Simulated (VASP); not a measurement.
# Al3Cu: single point with PBEsol

The system is Al3Cu.

```
CELL_PARAMETERS angstrom
3.96869 0.00000 0.00000
0.00000 3.96869 0.00000
0.00000 0.00000 3.96869
ATOMIC_POSITIONS crystal
Al 0.00000 0.50000 0.50000
Al 0.50000 0.00000 0.50000
Al 0.50000 0.50000 0.00000
Cu 0.00000 0.00000 0.00000
```

| Quantity | Value |
| --- | --- |
| Program | VASP 6.6.1 |
| Task | single point |
| Functional | PBEsol |
| Potentials or basis | VASP PAW PBE potentials, release 64 (Al, Cu) |
| Cutoff | 520 eV |
| k mesh | 12 × 12 × 12 |
| Occupations | gaussian, width 0.1 eV |
| Spin | no spin polarisation |

| Property | Result |
| --- | --- |
| Pressure | -5.0 GPa |
| Band gap on the k mesh | zero (bands 10 and 11 overlap by 4.14 eV) |

Levels at points of the mesh, in eV from the Fermi level:
```tsv
k point	band 8	band 9	band 10	band 11	band 12	band 13
(0.00, 0.00, 0.00)	-2.32	-2.32	-0.52	0.34	0.34	6.17
(0.50, 0.00, 0.00)	0.29	0.29	0.29	0.29	0.80	1.62
(0.50, 0.50, 0.00)	-3.17	-2.94	1.32	2.86	2.86	3.31
(0.50, 0.50, 0.50)	-3.24	-3.24	-2.36	-1.91	-1.91	-1.91
```

Wall time 78 s on 1 thread of Intel(R) Xeon(R) Platinum 8375C CPU @ 2.90GHz (Ice Lake), with other jobs on the host, peak memory 0.23 GiB.

Caveat: the cell stands under tension; the PAW data sets were made with another functional, which shifts forces and pressure a little.
